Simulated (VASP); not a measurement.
# PtSe (Fm-3m) in VASP: notebook

Runs on PtSe. Level: LDA+U. Tasks: single point.

All numbers are computed with VASP 6.6.1; they aren't measurements. Logs are shortened: lines on timing, memory, paths and dates and some standing lists are left out, and cuts for length are marked.

## (1) The cell of the first run

Symmetry: Fm-3m, No. 225, cubic system. Conventional cell: a = 5.597 Å, b = 5.597 Å, c = 5.597 Å, α = 90.00°, β = 90.00°, γ = 90.00°. Within 3.7 Å of Pt (site symmetry m-3m) lie 6 Se at 2.80 Å. Se (site symmetry m-3m) has 6 Pt at 2.80 Å within 3.7 Å.

## (2) Single point, LDA+U, collinear spin, zero start

The input, INCAR:

```
SYSTEM = PtSe
  ALGO = Normal
  EDIFF = 1E-6
  ENCUT = 500
  GGA = CA
  GGA_COMPAT = .False.
  ISIF = 2
  ISMEAR = 0
  ISPIN = 2
  LASPH = .True.
  LCHARG = .False.
  LDAU = .True.
  LDAUJ = 0 0
  LDAUL = 2 -1
  LDAUPRINT = 1
  LDAUTYPE = 2
  LDAUU = 2 0
  LMAXMIX = 4
  LORBIT = 11
  LREAL = .False.
  LWAVE = .False.
  MAGMOM = 0 0 0 0
  NBANDS = 28
  NELM = 200
  PREC = Accurate
  SIGMA = 0.05
```

The input, KPOINTS:

```
k-points
0
Gamma
  6 6 6
  0 0 0
```

The input, POSCAR:

```
PtSe
1.0
    0.0000000000      2.7984111300      2.7984111300
    5.5968222600      2.7984111300      2.7984111300
    5.5968222600      5.5968222600      0.0000000000
Pt Se
2 2
Direct
    0.5000000000      0.5000000000      0.0000000000
    0.5000000000      0.5000000000      0.5000000000
    0.0000000000      0.0000000000      0.0000000000
    0.0000000000      0.0000000000      0.5000000000
```

Potentials or basis: VASP PAW LDA potentials, release 64 (Pt, Se).

Started as:

```console
> cat potpaw_LDA.64/Pt/POTCAR potpaw_LDA.64/Se/POTCAR > POTCAR
> mpirun -np 1 vasp_std > vasp.out
```

OUTCAR:

```text
SYSTEM = PtSe
   EDIFF = 1E-6
   ENCUT = 500
   GGA = CA
   ISIF = 2
   ISMEAR = 0
   ISPIN = 2
   LASPH = .True.
   LORBIT = 11
   LREAL = .False.
   NELM = 200
   PREC = Accurate

 ion  position               nearest neighbor table
   1  0.500  0.500  0.000-   4 2.80   3 2.80   4 2.80   3 2.80   4 2.80   4 2.80
   2  0.500  0.500  0.500-   3 2.80   3 2.80   4 2.80   4 2.80   3 2.80   3 2.80
   3  0.000  0.000  0.000-   2 2.80   1 2.80   2 2.80   1 2.80   2 2.80   2 2.80
   4  0.000  0.000  0.500-   1 2.80   1 2.80   2 2.80   2 2.80   1 2.80   1 2.80

  LATTYP: Found a simple tetragonal cell.
 ALAT       =     3.9575509731
 C/A-ratio  =     1.4142135624

  Lattice vectors:

 A1 = (   0.0000000000,  -2.7984111300,   2.7984111300)
 A2 = (   0.0000000000,  -2.7984111300,  -2.7984111300)
 A3 = (   5.5968222600,   0.0000000000,   0.0000000000)

Analysis of symmetry for initial positions (statically):
=====================================================================
 Subroutine PRICEL returns following result:

  LATTYP: Found a face centered cubic cell.
 ALAT       =     5.5968222600
[... 12 lines left out ...]
 Subroutine GETGRP returns: Found 16 space group operations
 (whereof 16 operations were pure point group operations)
 out of a pool of 16 trial point group operations.

The static configuration has the point symmetry D_4h.

Analysis of symmetry for dynamics (positions and initial velocities):
=====================================================================
 Subroutine PRICEL returns following result:

  LATTYP: Found a face centered cubic cell.
 ALAT       =     5.5968222600
[... 12 lines left out ...]
 Subroutine GETGRP returns: Found 16 space group operations
 (whereof 16 operations were pure point group operations)
 out of a pool of 16 trial point group operations.

The dynamic configuration has the point symmetry D_4h.

Analysis of structural, dynamic, and magnetic symmetry:
=====================================================================
 Subroutine PRICEL returns following result:

  LATTYP: Found a face centered cubic cell.
 ALAT       =     5.5968222600
[... 12 lines left out ...]
 Subroutine GETGRP returns: Found 16 space group operations
 (whereof 16 operations were pure point group operations)
 out of a pool of 16 trial point group operations.

The overall configuration has the point symmetry D_4h.

 Subroutine INISYM returns: Found 16 space group operations
 (whereof 16 operations are pure point group operations),
 and found     2 'primitive' translations

----------------------------------------------------------------------------------------

                                     Primitive cell

  volume of cell :      43.8293

  direct lattice vectors                    reciprocal lattice vectors
    -2.798411130  2.798411130  0.000000000    -0.178672817  0.178672817 -0.178672817
    -2.798411130  0.000000000  2.798411130    -0.178672817 -0.178672817  0.178672817
     0.000000000  2.798411130  2.798411130     0.178672817  0.178672817  0.178672817

  length of vectors
     3.957550973  3.957550973  3.957550973     0.309470397  0.309470397  0.309470397

  position of ions in fractional coordinates (direct lattice)
     0.500000000  0.500000000  0.500000000
     0.000000000  0.000000000  0.000000000

  ion indices of the primitive-cell ions
   primitive index   ion index
                 1           1
                 2           3

----------------------------------------------------------------------------------------

 KPOINTS: k-points

Automatic generation of k-mesh.
 Grid dimensions read from file:
 generate k-points for:    6    6    6

 Generating k-lattice:

  Cartesian coordinates                     Fractional coordinates (reciprocal lattice)
    -0.029778803  0.029778803  0.029778803     0.166666667  0.000000000  0.000000000
     0.029778803 -0.029778803  0.029778803     0.000000000  0.166666667  0.000000000
[... 81 lines left out ...]
  Thomas-Fermi vector in A             =   2.306485
   LORBIT       =     11    0 simple, 1 ext, 2 COOP (PROOUT), +10 PAW based schemes
 LDA+U is selected, type is set to LDAUTYPE =  2
   angular momentum for each species LDAUL =     2   -1
   U (eV)           for each species LDAUU =   2.0  0.0
   J (eV)           for each species LDAUJ =   0.0  0.0
   GGA     = CA    functional components
   LHFCALC =     F    Hartree Fock is set to
   AEXX    =    0.0000 exact exchange contribution
   IVDW    =     0    specifies the selected vdW correction
   LEPSILON=     F    determine dielectric tensor
   LRPA    =     F    only Hartree local field effects (RPA)
 spin polarized calculation
 Gauss-broadening in eV      SIGMA  =   0.05
  energy-cutoff  :      500.00
  volume of cell :       87.66
 maximum number of plane-waves:      2256
 NGX is ok and might be reduce to    30

 number of electron      32.0000005 magnetization       0.0000007

atom =   1  type =  1  l = 2

 onsite density matrix

spin component  1

  0.8993 -0.0000 -0.0000 -0.0000  0.0000
 -0.0000  0.8989 -0.0000  0.0000  0.0000
 -0.0000 -0.0000  0.7269 -0.0000 -0.0029
 -0.0000  0.0000 -0.0000  0.8993 -0.0000
  0.0000  0.0000 -0.0029 -0.0000  0.7303

spin component  2

  0.8993 -0.0000 -0.0000 -0.0000  0.0000
 -0.0000  0.8989 -0.0000  0.0000  0.0000
 -0.0000 -0.0000  0.7269 -0.0000 -0.0029
 -0.0000  0.0000 -0.0000  0.8993 -0.0000
  0.0000  0.0000 -0.0029 -0.0000  0.7303

 occupancies and eigenvectors

  o =  0.7252  v =  0.0000 -0.0000 -0.8660 -0.0000 -0.5000  0.0000  0.0000  0.0000  0.0000  0.0000      0.0000  0.0000  0.0000  0.0000  0.0000  0.0000  0.0000  0.0000  0.0000  0.0000
  o =  0.7252  v =  0.0000  0.0000  0.0000  0.0000  0.0000  0.0000 -0.0000 -0.8660 -0.0000 -0.5000      0.0000  0.0000  0.0000  0.0000  0.0000  0.0000  0.0000  0.0000  0.0000  0.0000
  o =  0.7320  v =  0.0000  0.0000  0.5000  0.0000 -0.8660  0.0000  0.0000  0.0000  0.0000  0.0000      0.0000  0.0000  0.0000  0.0000  0.0000  0.0000  0.0000  0.0000  0.0000  0.0000
  o =  0.7320  v =  0.0000  0.0000  0.0000  0.0000  0.0000  0.0000  0.0000  0.5000  0.0000 -0.8660      0.0000  0.0000  0.0000  0.0000  0.0000  0.0000  0.0000  0.0000  0.0000  0.0000
  o =  0.8989  v =  0.0000  0.0000  0.0000  0.0000  0.0000  0.0000 -1.0000  0.0000 -0.0000  0.0000      0.0000  0.0000  0.0000  0.0000  0.0000  0.0000  0.0000  0.0000  0.0000  0.0000
  o =  0.8989  v =  0.0000 -1.0000  0.0000 -0.0000 -0.0000  0.0000  0.0000  0.0000  0.0000  0.0000      0.0000  0.0000  0.0000  0.0000  0.0000  0.0000  0.0000  0.0000  0.0000  0.0000
  o =  0.8993  v =  0.0000  0.0000  0.0000  0.0000  0.0000  0.0000  0.0000  0.0000 -1.0000 -0.0000      0.0000  0.0000  0.0000  0.0000  0.0000  0.0000  0.0000  0.0000  0.0000  0.0000
  o =  0.8993  v =  0.0000  0.0000  0.0000  0.0000  0.0000  1.0000  0.0000  0.0000  0.0000  0.0000      0.0000  0.0000  0.0000  0.0000  0.0000  0.0000  0.0000  0.0000  0.0000  0.0000
  o =  0.8993  v =  0.0000  0.0000  0.0000 -1.0000 -0.0000  0.0000  0.0000  0.0000  0.0000  0.0000      0.0000  0.0000  0.0000  0.0000  0.0000  0.0000  0.0000  0.0000  0.0000  0.0000
  o =  0.8993  v =  1.0000  0.0000  0.0000  0.0000  0.0000  0.0000  0.0000  0.0000  0.0000  0.0000      0.0000  0.0000  0.0000  0.0000  0.0000  0.0000  0.0000  0.0000  0.0000  0.0000

atom =   2  type =  1  l = 2

 onsite density matrix

spin component  1

  0.8993 -0.0000 -0.0000 -0.0000  0.0000
 -0.0000  0.8989 -0.0000  0.0000  0.0000
 -0.0000 -0.0000  0.7269 -0.0000 -0.0029
 -0.0000  0.0000 -0.0000  0.8993 -0.0000
  0.0000  0.0000 -0.0029 -0.0000  0.7303

spin component  2

  0.8993 -0.0000 -0.0000 -0.0000  0.0000
 -0.0000  0.8989 -0.0000  0.0000  0.0000
 -0.0000 -0.0000  0.7269 -0.0000 -0.0029
 -0.0000  0.0000 -0.0000  0.8993 -0.0000
  0.0000  0.0000 -0.0029 -0.0000  0.7303

 occupancies and eigenvectors

  o =  0.7252  v =  0.0000 -0.0000 -0.8660 -0.0000 -0.5000  0.0000  0.0000  0.0000  0.0000  0.0000      0.0000  0.0000  0.0000  0.0000  0.0000  0.0000  0.0000  0.0000  0.0000  0.0000
  o =  0.7252  v =  0.0000  0.0000  0.0000  0.0000  0.0000  0.0000  0.0000 -0.8660  0.0000 -0.5000      0.0000  0.0000  0.0000  0.0000  0.0000  0.0000  0.0000  0.0000  0.0000  0.0000
  o =  0.7320  v =  0.0000  0.0000  0.5000  0.0000 -0.8660  0.0000  0.0000  0.0000  0.0000  0.0000      0.0000  0.0000  0.0000  0.0000  0.0000  0.0000  0.0000  0.0000  0.0000  0.0000
  o =  0.7320  v =  0.0000  0.0000  0.0000  0.0000  0.0000  0.0000 -0.0000  0.5000  0.0000 -0.8660      0.0000  0.0000  0.0000  0.0000  0.0000  0.0000  0.0000  0.0000  0.0000  0.0000
  o =  0.8989  v =  0.0000  0.0000  0.0000  0.0000  0.0000  0.0000 -1.0000 -0.0000 -0.0000  0.0000      0.0000  0.0000  0.0000  0.0000  0.0000  0.0000  0.0000  0.0000  0.0000  0.0000
  o =  0.8989  v =  0.0000 -1.0000  0.0000 -0.0000  0.0000  0.0000  0.0000  0.0000  0.0000  0.0000      0.0000  0.0000  0.0000  0.0000  0.0000  0.0000  0.0000  0.0000  0.0000  0.0000
  o =  0.8993  v =  0.0000  0.0000  0.0000  0.0000  0.0000  0.0000  0.0000 -0.0000 -1.0000 -0.0000      0.0000  0.0000  0.0000  0.0000  0.0000  0.0000  0.0000  0.0000  0.0000  0.0000
  o =  0.8993  v =  0.0000  0.0000  0.0000  0.0000  0.0000  1.0000  0.0000  0.0000  0.0000  0.0000      0.0000  0.0000  0.0000  0.0000  0.0000  0.0000  0.0000  0.0000  0.0000  0.0000
  o =  0.8993  v =  0.0000  0.0000  0.0000 -1.0000 -0.0000  0.0000  0.0000  0.0000  0.0000  0.0000      0.0000  0.0000  0.0000  0.0000  0.0000  0.0000  0.0000  0.0000  0.0000  0.0000
  o =  0.8993  v =  1.0000  0.0000  0.0000  0.0000  0.0000  0.0000  0.0000  0.0000  0.0000  0.0000      0.0000  0.0000  0.0000  0.0000  0.0000  0.0000  0.0000  0.0000  0.0000  0.0000

 number of electron      32.0000005 magnetization      -0.0000006

 Free energy of the ion-electron system (eV)
  ---------------------------------------------------
  ext. energy  EPLUGINS =         0.00000000
  ---------------------------------------------------
  free energy    TOTEN  =       -19.18657602 eV

  energy without entropy =      -19.18059837  energy(sigma->0) =      -19.18358720

 E-fermi :   4.8827     XC(G=0): -10.8580

 val. band max:        4.8329764868   @ k =   0.5000   0.3333   0.1667
 cond. band min:       4.8960712568   @ k =   0.5000   0.0000   0.3333
 fundamental gap:      0.0630947701
 Fermi energy:         4.8826733107

 spin component 1

 k-point     1 :       0.0000    0.0000    0.0000
  band No.  band energies     occupation
      1      -8.9374      1.00000
      2      -8.0178      1.00000
      3       0.5735      1.00000
      4       1.7323      1.00000
      5       2.3252      1.00000
      6       2.3319      1.00000
[... 1481 lines left out ...]
     27      16.7158      0.00000
     28      16.7158      0.00000

 [... further k-points ...]

------------------------ aborting loop because EDIFF is reached ----------------------------------------

  FORCE on cell =-STRESS in cart. coord.  units (eV):
  Direction    XX          YY          ZZ          XY          YZ          ZX
  --------------------------------------------------------------------------------------
  -------------------------------------------------------------------------------------
  Total      -11.7646916    -11.8563166    -11.8563166      0.0000000      0.0000000      0.0000000
  in kB     -215.0287739   -216.7034469   -216.7034469      0.0000000      0.0000000      0.0000000
  external PRESSURE =    -216.1452225 kB  Pullay stress =       0.0000000 kB

 VOLUME and BASIS-vectors are now :
 -----------------------------------------------------------------------------
  energy-cutoff  :      500.00
  volume of cell :       87.66
      direct lattice vectors                 reciprocal lattice vectors
     0.000000000  2.798411130  2.798411130    -0.178672817  0.178672817  0.178672817
     5.596822260  2.798411130  2.798411130     0.178672817 -0.178672817  0.178672817
     5.596822260  5.596822260  0.000000000     0.000000000  0.178672817 -0.178672817

 POSITION                                       TOTAL-FORCE (eV/Angst)
 -----------------------------------------------------------------------------------
      2.79841      2.79841      2.79841         0.000000      0.000000      0.000000
      5.59682      5.59682      2.79841        -0.000000      0.000000     -0.000000
      0.00000      0.00000      0.00000        -0.000000     -0.000000     -0.000000
      2.79841      2.79841      0.00000        -0.000000     -0.000000     -0.000000
 -----------------------------------------------------------------------------------
    total drift:                                0.000000      0.000000      0.000000

  FREE ENERGIE OF THE ION-ELECTRON SYSTEM (eV)
  ---------------------------------------------------
  free  energy   TOTEN  =       -19.1865760243 eV

  energy  without entropy=      -19.1805983728  energy(sigma->0) =      -19.18358720

 total charge

# of ion       s       p       d       tot
------------------------------------------
    1        0.525   0.259   8.262   9.047
    2        0.525   0.259   8.262   9.047
    3        1.493   2.066   0.056   3.615
    4        1.493   2.066   0.056   3.615
--------------------------------------------------
tot          4.037   4.651  16.635  25.323

 magnetization (x)

# of ion       s       p       d       tot
------------------------------------------
    1        0.000   0.000   0.000   0.000
    2        0.000   0.000   0.000   0.000
    3        0.000  -0.000  -0.000  -0.000
    4        0.000  -0.000  -0.000  -0.000
--------------------------------------------------
tot          0.000  -0.000   0.000   0.000
```

It took 5.1 min on 1 thread of Oxide Virtual Turin-like, shared host; peak memory 0.3 GiB.

Results:

| Property | Result |
| --- | --- |
| Free energy | -19.1866 eV |
| Pressure | -21.6 GPa |
| Band gap on the k mesh | zero (filled and empty bands overlap) |
| Net moment | 0.00 μB per cell |
| Valence electrons inside the program's atomic spheres | Pt 9.05; Se 3.62 |

Stress tensor (GPa, compression positive):
```
-21.50   0.00   0.00
  0.00 -21.67   0.00
  0.00   0.00 -21.67
```

Levels at points of the mesh, in eV from the Fermi level:
Spin up:
| k point | band 12 | band 13 | band 14 | band 15 | band 16 | band 17 | band 18 | band 19 | band 20 | band 21 |
| --- | --- | --- | --- | --- | --- | --- | --- | --- | --- | --- |
| (0.00, 0.00, 0.00) | -2.01 | -1.64 | -1.64 | -1.05 | -1.02 | -1.02 | -1.01 | 0.22 | 0.64 | 8.07 |
| (0.50, 0.00, 0.00) | -1.85 | -1.47 | -1.47 | 2.26 | 2.26 | 2.27 | 2.27 | 3.66 | 3.66 | 6.52 |
| (0.50, 0.50, 0.00) | -2.01 | -1.65 | -1.65 | -1.64 | -1.64 | -1.05 | -1.05 | 0.22 | 0.22 | 8.07 |
| (0.00, 0.00, 0.50) | -1.80 | -1.32 | -1.32 | -0.82 | -0.82 | 2.06 | 2.06 | 4.93 | 4.93 | 5.90 |
| (0.50, 0.00, 0.50) | -1.54 | -1.54 | -1.54 | -1.26 | -1.26 | -1.16 | -1.16 | 4.24 | 4.24 | 7.39 |
| (0.00, 0.50, 0.50) | -2.19 | -0.82 | -0.82 | -0.82 | -0.82 | -0.75 | -0.75 | 3.81 | 3.81 | 7.17 |
Spin down:
```csv
k point,band 12,band 13,band 14,band 15,band 16,band 17,band 18,band 19,band 20,band 21
"(0.00, 0.00, 0.00)",-2.01,-1.64,-1.64,-1.05,-1.02,-1.02,-1.01,0.22,0.64,8.07
"(0.50, 0.00, 0.00)",-1.85,-1.47,-1.47,2.26,2.26,2.27,2.27,3.66,3.66,6.52
"(0.50, 0.50, 0.00)",-2.01,-1.65,-1.65,-1.64,-1.64,-1.05,-1.05,0.22,0.22,8.07
"(0.00, 0.00, 0.50)",-1.80,-1.32,-1.32,-0.82,-0.82,2.06,2.06,4.93,4.93,5.90
"(0.50, 0.00, 0.50)",-1.54,-1.54,-1.54,-1.26,-1.26,-1.16,-1.16,4.24,4.24,7.39
"(0.00, 0.50, 0.50)",-2.19,-0.82,-0.82,-0.82,-0.82,-0.75,-0.75,3.81,3.81,7.17
```

Eigenvalues of the final occupation matrices:
```
    site  spin  trace               eigenvalues
site 1 d     1   4.15  0.73 0.73 0.90 0.90 0.90
site 1 d     2   4.15  0.73 0.73 0.90 0.90 0.90
site 2 d     1   4.15  0.73 0.73 0.90 0.90 0.90
site 2 d     2   4.15  0.73 0.73 0.90 0.90 0.90
```

Caveat: the cell stands under tension; spin-orbit coupling is left out, which moves the levels of the heavy elements.

## (3) Single point, LDA+U, collinear spin, zero start

The input, INCAR:

```
SYSTEM = PtSe
ALGO     = Normal         ! electronic algorithm
EDIFF    = 1E-6           ! SCF threshold, eV
ENCUT    = 500            ! plane-wave cutoff, eV
GGA_COMPAT= .FALSE.      
ISIF     = 2              ! what is computed and relaxed
ISMEAR   = 0              ! smearing method
ISPIN    = 2              ! spin polarisation
LASPH    = .TRUE.         ! aspherical terms in the spheres
LCHARG   = .TRUE.         ! write CHGCAR
LDAU     = .TRUE.         ! DFT+U
LDAUJ    = 0 0          
LDAUL    = 2 -1           ! shell
LDAUPRINT= 1            
LDAUTYPE = 2            
LDAUU    = 2 0            ! U, eV
LELF     = .TRUE.         ! ELF
LMAXMIX  = 4              ! l up to which the mixer works
LORBIT   = 11             ! projections on sites
LREAL    = .FALSE.        ! projectors in reciprocal space
LVHAR    = .TRUE.       
LWAVE    = .FALSE.        ! write WAVECAR
MAGMOM   = 0 0 0 0        ! initial moments
NBANDS   = 28             ! bands
NELM     = 200            ! most SCF steps
PREC     = Accurate       ! precision mode
SIGMA    = 0.05           ! smearing width, eV
```

The input, KPOINTS:

```
k-points
0
G
  6 6 6
  0 0 0
```

POSCAR is that of step 2.

Potentials or basis: VASP PAW LDA potentials, release 64 (Pt, Se).

Started as:

```console
> cat potpaw_LDA.64/Pt/POTCAR potpaw_LDA.64/Se/POTCAR > POTCAR
> mpirun -np 1 vasp_std > vasp.out
```

Run time: 5.5 min. Hardware: 1 thread of Oxide Virtual Turin-like, shared host; peak memory 0.29 GiB.

The run converged. Its results:

- Free energy: -19.1866 eV
- Pressure: -21.6 GPa
- Band gap on the k mesh: zero (filled and empty bands overlap)
- Net moment: 0.00 μB per cell
- Valence electrons inside the program's atomic spheres: Pt 9.05; Se 3.62

Stress tensor (GPa, compression positive):
```
-21.50   0.00   0.00
  0.00 -21.67   0.00
  0.00   0.00 -21.67
```

Levels at points of the mesh, in eV from the Fermi level:
Spin up:
```
           k point  band 12  band 13  band 14  band 15  band 16  band 17  band 18  band 19  band 20  band 21
(0.00, 0.00, 0.00)    -2.01    -1.64    -1.64    -1.05    -1.02    -1.02    -1.01     0.22     0.64     8.07
(0.50, 0.00, 0.00)    -1.85    -1.47    -1.47     2.26     2.26     2.27     2.27     3.66     3.66     6.52
(0.50, 0.50, 0.00)    -2.01    -1.65    -1.65    -1.64    -1.64    -1.05    -1.05     0.22     0.22     8.07
(0.00, 0.00, 0.50)    -1.80    -1.32    -1.32    -0.82    -0.82     2.06     2.06     4.93     4.93     5.90
(0.50, 0.00, 0.50)    -1.54    -1.54    -1.54    -1.26    -1.26    -1.16    -1.16     4.24     4.24     7.39
(0.00, 0.50, 0.50)    -2.19    -0.82    -0.82    -0.82    -0.82    -0.75    -0.75     3.81     3.81     7.17
```
Spin down:
```csv
k point,band 12,band 13,band 14,band 15,band 16,band 17,band 18,band 19,band 20,band 21
"(0.00, 0.00, 0.00)",-2.01,-1.64,-1.64,-1.05,-1.02,-1.02,-1.01,0.22,0.64,8.07
"(0.50, 0.00, 0.00)",-1.85,-1.47,-1.47,2.26,2.26,2.27,2.27,3.66,3.66,6.52
"(0.50, 0.50, 0.00)",-2.01,-1.65,-1.65,-1.64,-1.64,-1.05,-1.05,0.22,0.22,8.07
"(0.00, 0.00, 0.50)",-1.80,-1.32,-1.32,-0.82,-0.82,2.06,2.06,4.93,4.93,5.90
"(0.50, 0.00, 0.50)",-1.54,-1.54,-1.54,-1.26,-1.26,-1.16,-1.16,4.24,4.24,7.39
"(0.00, 0.50, 0.50)",-2.19,-0.82,-0.82,-0.82,-0.82,-0.75,-0.75,3.81,3.81,7.17
```

Eigenvalues of the final occupation matrices:
```tsv
site	spin	trace	eigenvalues
site 1 d	1	4.15	0.73 0.73 0.90 0.90 0.90
site 1 d	2	4.15	0.73 0.73 0.90 0.90 0.90
site 2 d	1	4.15	0.73 0.73 0.90 0.90 0.90
site 2 d	2	4.15	0.73 0.73 0.90 0.90 0.90
```

Caveat: the cell stands under tension; spin-orbit coupling is left out, which moves the levels of the heavy elements.

The gap in the log of VASP goes by the Fermi energy; the results here count the filled bands.